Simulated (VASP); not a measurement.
# Rh (Fm-3m) in VASP: notebook, part 2 of 2

VASP 6.6.1. Earlier steps stand in the parts before.

## 4. Single point, PBE (15.31 Å³/atom)

This run uses another cell than the first one, of 15.31 Å³/atom.

The input, INCAR:

```
ALGO = Normal ; EDIFF = 1E-6
ENCUT = 500 ; GGA = PE
GGA_COMPAT = F ; ISIF = 2
ISMEAR = 0 ; LASPH = T
LCHARG = F ; LREAL = F
LWAVE = F ; NBANDS = 14
NELM = 120 ; PREC = Accurate
SIGMA = 0.1
```

The input, KPOINTS:

```
k-points
0
Gamma
  18 18 18
```

The input, POSCAR:

```
Rh
1.0
    0.0000000000      1.9706883121      1.9706883121
    1.9706883121      0.0000000000      1.9706883121
    1.9706883121      1.9706883121      0.0000000000
Rh
1
Direct
    0.0000000000      0.0000000000      0.0000000000
```

Potentials or basis: VASP PAW PBE potentials, release 64 (Rh_pv).

On the command line:

```
cat potpaw_PBE.64/Rh_pv/POTCAR > POTCAR
mpirun -np 1 vasp_std > vasp.out
```

OUTCAR:

```text
EDIFF = 1E-6
   ENCUT = 500
   GGA = PE
   ISIF = 2
   ISMEAR = 0
   LASPH = T
   LREAL = F
   NELM = 120
   PREC = Accurate

 ion  position               nearest neighbor table
   1  0.000  0.000  0.000-

  LATTYP: Found a face centered cubic cell.
 ALAT       =     3.9413766242

  Lattice vectors:

 A1 = (   0.0000000000,   1.9706883121,   1.9706883121)
 A2 = (   1.9706883121,   0.0000000000,   1.9706883121)
 A3 = (   1.9706883121,   1.9706883121,   0.0000000000)

Analysis of symmetry for initial positions (statically):
=====================================================================
 Subroutine PRICEL returns:
 Original cell was already a primitive cell.

 Routine SETGRP: Setting up the symmetry group for a
 face centered cubic supercell.

 Subroutine GETGRP returns: Found 48 space group operations
 (whereof 48 operations were pure point group operations)
 out of a pool of 48 trial point group operations.

The static configuration has the point symmetry O_h .

Analysis of symmetry for dynamics (positions and initial velocities):
=====================================================================
 Subroutine PRICEL returns:
 Original cell was already a primitive cell.

 Routine SETGRP: Setting up the symmetry group for a
 face centered cubic supercell.

 Subroutine GETGRP returns: Found 48 space group operations
 (whereof 48 operations were pure point group operations)
 out of a pool of 48 trial point group operations.

The dynamic configuration has the point symmetry O_h .

 Subroutine INISYM returns: Found 48 space group operations
 (whereof 48 operations are pure point group operations),
 and found     1 'primitive' translations

----------------------------------------------------------------------------------------

                                     Primitive cell

  volume of cell :      15.3068

  direct lattice vectors                    reciprocal lattice vectors
     0.000000000  1.970688312  1.970688312    -0.253718458  0.253718458  0.253718458
     1.970688312  0.000000000  1.970688312     0.253718458 -0.253718458  0.253718458
     1.970688312  1.970688312  0.000000000     0.253718458  0.253718458 -0.253718458

  length of vectors
     2.786974138  2.786974138  2.786974138     0.439453260  0.439453260  0.439453260

  position of ions in fractional coordinates (direct lattice)
     0.000000000  0.000000000  0.000000000

  ion indices of the primitive-cell ions
   primitive index   ion index
                 1           1

----------------------------------------------------------------------------------------

 KPOINTS: k-points

Automatic generation of k-mesh.
 Grid dimensions read from file:
 generate k-points for:   18   18   18

 Generating k-lattice:

  Cartesian coordinates                     Fractional coordinates (reciprocal lattice)
    -0.014095470  0.014095470  0.014095470     0.055555556  0.000000000  0.000000000
     0.014095470 -0.014095470  0.014095470     0.000000000  0.055555556  0.000000000
     0.014095470  0.014095470 -0.014095470     0.000000000  0.000000000  0.055555556

  Length of vectors
     0.024414070  0.024414070  0.024414070

  Shift w.r.t. Gamma in fractional coordinates (k-lattice)
     0.000000000  0.000000000  0.000000000

 Subroutine IBZKPT returns following result:
 ===========================================

 Found    195 irreducible k-points:

 Following reciprocal coordinates:
            Coordinates               Weight
  0.000000  0.000000  0.000000      1.000000
  0.055556  0.000000  0.000000      8.000000
  0.111111  0.000000  0.000000      8.000000
  0.166667  0.000000  0.000000      8.000000
  0.222222  0.000000  0.000000      8.000000
  0.277778  0.000000  0.000000      8.000000
[... 16 lines left out ...]
 -0.277778  0.055556  0.000000     24.000000
 -0.222222  0.055556  0.000000     24.000000
 [... further k-points ...]
   k-points           NKPTS =    195   k-points in BZ     NKDIM =    195   number of bands    NBANDS=     14
   number of dos      NEDOS =    301   number of ions     NIONS =      1
   total plane-waves  NPLWV =   8000
   dimension x,y,z NGX =    20 NGY =   20 NGZ =   20
   dimension x,y,z NGXF=    40 NGYF=   40 NGZF=   40
   ions per type =               1
   NGX,Y,Z   is equivalent  to a cutoff of  11.93, 11.93, 11.93 a.u.
   NGXF,Y,Z  is equivalent  to a cutoff of  23.86, 23.86, 23.86 a.u.
 SYSTEM =  unknown system
   PREC   = accura    normal or accurate (medium, high low for compatibility)
   ISTART =      0    job   : 0-new  1-cont  2-samecut
   ICHARG =      2    charge: 1-file 2-atom 10-const
   ISPIN  =      1    spin polarized calculation?
   LNONCOLLINEAR =      F non collinear calculations
   LSORBIT =      F    spin-orbit coupling
   LASPH  =      T    aspherical Exc in radial PAW
   ENCUT  =  500.0 eV  36.75 Ry    6.06 a.u.   5.08  5.08  5.08*2*pi/ulx,y,z
   NELM   =    120;   NELMIN=  2; NELMDL= -5     # of ELM steps
   EDIFF  = 0.1E-05   stopping-criterion for ELM
   LREAL  =      F    real-space projection
   EDIFFG = 0.1E-04   stopping-criterion for IOM
   NSW    =      0    number of steps for IOM
   IBRION =     -1    ionic relax: 0-MD 1-quasi-New 2-CG
   NFREE  =      0    steps in history (QN), initial steepest desc. (CG)
   ISIF   =      2    stress and relaxation
   ISYM   =      2    0-nonsym 1-usesym 2-fastsym
   POTIM  = 0.5000    time-step for ionic-motion
   TEBEG  =    0.0;   TEEND  =   0.0 temperature during run
   PSTRESS=    0.0 pullay stress
   NELECT =      15.0000    total number of electrons
   NUPDOWN=      -1.0000    fix difference up-down
   EMIN   =  10.00;   EMAX   =-10.00  energy-range for DOS
   EFERMI =   0.00;   METHOD = LEGACY
   ISMEAR =     0;   SIGMA  =   0.10  broadening in eV -4-tet -1-fermi 0-gaus
   EFERMI_NEDOS =   21; number of points for ismear=-14 and -15
   IALGO  =     38    algorithm
   IMIX   =      4    mixing-type and parameters
     AMIX     =   0.40;   BMIX     =  1.00
     AMIX_MAG =   1.60;   BMIX_MAG =  1.00
  volume/ion in A,a.u.               =      15.31       103.30
  Fermi-wavevector in a.u.,A,eV,Ry     =   1.626088  3.072860 35.975999  2.644161
  Thomas-Fermi vector in A             =   2.719104
   LORBIT       =      0    0 simple, 1 ext, 2 COOP (PROOUT), +10 PAW based schemes
   GGA     = PE    functional components
   LHFCALC =     F    Hartree Fock is set to
   AEXX    =    0.0000 exact exchange contribution
   IVDW    =     0    specifies the selected vdW correction
   LEPSILON=     F    determine dielectric tensor
   LRPA    =     F    only Hartree local field effects (RPA)
 non-spin polarized calculation
 Gauss-broadening in eV      SIGMA  =   0.10
  energy-cutoff  :      500.00
  volume of cell :       15.31
 maximum number of plane-waves:       397
   NGX = 11   NGY = 11   NGZ = 11

 number of electron      15.0000002 magnetization

 Free energy of the ion-electron system (eV)
  ---------------------------------------------------
  ext. energy  EPLUGINS =         0.00000000
  ---------------------------------------------------
  free energy    TOTEN  =        -7.18657591 eV

  energy without entropy =       -7.17823869  energy(sigma->0) =       -7.18240730

 E-fermi :  10.0365     XC(G=0): -13.3505

 val. band max:       10.0348740185   @ k =   0.5000   0.2222   0.1111
 cond. band min:      10.0384331287   @ k =   0.5000   0.3889   0.0556
 fundamental gap:      0.0035591102
 Fermi energy:        10.0365367338

 k-point     1 :       0.0000    0.0000    0.0000
  band No.  band energies     occupation
      1     -36.1632      2.00000
      2     -36.1632      2.00000
      3     -36.1632      2.00000
      4       2.8531      2.00000
      5       7.4312      2.00000
      6       7.4312      2.00000
      7       7.4312      2.00000
      8       9.1878      2.00000
      9       9.1878      2.00000
     10      26.0525      0.00000
     11      30.8770      0.00000
     12      30.9158      0.00000
     13      30.9158      0.00000
     14      30.9158      0.00000
[... 375 lines left out ...]
 k-point    24 :      -0.2222    0.0556    0.0000
  band No.  band energies     occupation
      1     -36.4042      2.00000
      2     -36.2133      2.00000
      3     -36.1916      2.00000
      4       4.5758      2.00000
      5       7.1281      2.00000
      6       7.7682      2.00000
      7       7.8138      2.00000
      8       9.0417      2.00000
      9       9.6089      2.00000
     10      24.6609      0.00000
     11      27.3380      0.00000
     12      30.8772      0.00000
     13      31.6496      0.00000
     14      33.6526      0.00000

 [... further k-points ...]

------------------------ aborting loop because EDIFF is reached ----------------------------------------

  FORCE on cell =-STRESS in cart. coord.  units (eV):
  Direction    XX          YY          ZZ          XY          YZ          ZX
  --------------------------------------------------------------------------------------
  -------------------------------------------------------------------------------------
  Total       -1.6803497     -1.6803497     -1.6803497     -0.0000000      0.0000000      0.0000000
  in kB     -175.8840442   -175.8840442   -175.8840442     -0.0000000      0.0000000      0.0000000
  external PRESSURE =    -175.8840442 kB  Pullay stress =       0.0000000 kB

 VOLUME and BASIS-vectors are now :
 -----------------------------------------------------------------------------
  energy-cutoff  :      500.00
  volume of cell :       15.31
      direct lattice vectors                 reciprocal lattice vectors
     0.000000000  1.970688312  1.970688312    -0.253718458  0.253718458  0.253718458
     1.970688312  0.000000000  1.970688312     0.253718458 -0.253718458  0.253718458
     1.970688312  1.970688312  0.000000000     0.253718458  0.253718458 -0.253718458

 POSITION                                       TOTAL-FORCE (eV/Angst)
 -----------------------------------------------------------------------------------
      0.00000      0.00000      0.00000         0.000000     -0.000000      0.000000
 -----------------------------------------------------------------------------------
    total drift:                                0.000000     -0.000000      0.000000

  FREE ENERGIE OF THE ION-ELECTRON SYSTEM (eV)
  ---------------------------------------------------
  free  energy   TOTEN  =        -7.1865759145 eV

  energy  without entropy=       -7.1782386898  energy(sigma->0) =       -7.18240730
```

OSZICAR:

```text
N       E                     dE             d eps       ncg     rms          rms(c)
DAV:   1     0.119909262192E+03    0.11991E+03   -0.85742E+03  5488   0.108E+03
DAV:   2    -0.608091502668E+01   -0.12599E+03   -0.12045E+03  5934   0.333E+02
DAV:   3    -0.768845035904E+01   -0.16075E+01   -0.16050E+01  6708   0.415E+01
DAV:   4    -0.769530680625E+01   -0.68564E-02   -0.68558E-02  6312   0.278E+00
DAV:   5    -0.769537629124E+01   -0.69485E-04   -0.69470E-04  6824   0.248E-01    0.779E+00
DAV:   6    -0.719708569791E+01    0.49829E+00   -0.92791E-01  6012   0.130E+01    0.246E+00
DAV:   7    -0.718936608017E+01    0.77196E-02   -0.21844E-02  6324   0.117E+00    0.130E+00
DAV:   8    -0.718662327928E+01    0.27428E-02   -0.26339E-03  6024   0.680E-01    0.731E-02
DAV:   9    -0.718657302087E+01    0.50258E-04   -0.82918E-05  6210   0.125E-01    0.117E-02
DAV:  10    -0.718657637641E+01   -0.33555E-05   -0.38496E-06  6384   0.233E-02    0.312E-03
DAV:  11    -0.718657591446E+01    0.46195E-06   -0.24530E-07  3072   0.631E-03
   1 F= -.71865759E+01 E0= -.71824073E+01  d E =-.833722E-02
```

stdout:

```text
POSCAR found type information on POSCAR Rh
 POSCAR found :  1 types and       1 ions
 scaLAPACK will be used
 LDA part: xc-table for (Slater+PW92), standard interpolation
 POSCAR, INCAR and KPOINTS ok, starting setup
 FFT: planning ... GRIDC
 FFT: planning ... GRID_SOFT
 FFT: planning ... GRID
 WAVECAR not read
 entering main loop
```

Run time: 18 s. Hardware: 1 thread of Intel Xeon 8481C, shared host; peak memory 0.15 GiB.

What came out:

```yaml
Free_energy: -7.1866 eV
Pressure: -17.6 GPa
Band_gap_on_the_k_mesh: zero (an odd number of electrons rules out a gap without spin polarisation)
```

Levels at points of the mesh, in eV from the Fermi level:
| k point | band 3 | band 4 | band 5 | band 6 | band 7 | band 8 | band 9 | band 10 | band 11 | band 12 |
| --- | --- | --- | --- | --- | --- | --- | --- | --- | --- | --- |
| (0.00, 0.00, 0.00) | -46.20 | -7.18 | -2.61 | -2.61 | -2.61 | -0.85 | -0.85 | 16.02 | 20.84 | 20.88 |
| (0.50, 0.00, 0.00) | -46.27 | -5.27 | -2.66 | -2.66 | 0.46 | 0.46 | 0.87 | 7.61 | 15.48 | 20.30 |
| (0.50, 0.50, 0.00) | -46.39 | -5.37 | -5.05 | 0.43 | 0.81 | 0.81 | 3.16 | 10.98 | 12.70 | 12.70 |

Caveat: the cell stands under tension.

## 5. Summary

| cell | gap on the mesh (eV) | pressure (GPa) |
| --- | --- | --- |
| a = 2.735 Å, angles 60.0°, 1 atom | none | -6.9 |
| a = 2.708 Å, angles 60.0°, 1 atom | none | 0.1 |
| a = 2.787 Å, angles 60.0°, 1 atom | none | -17.6 |

Alike in all rows: task single point; level PBE; potentials or basis VASP PAW PBE potentials, release 64 (Rh_pv); no spin polarisation; k mesh 18 × 18 × 18; cutoff (eV) 500; smearing gaussian 0.1 eV.

Caveats: the cell stands under tension (at least some runs).

Total energies depend on the potentials used, so only differences within one code and one set of settings carry meaning.
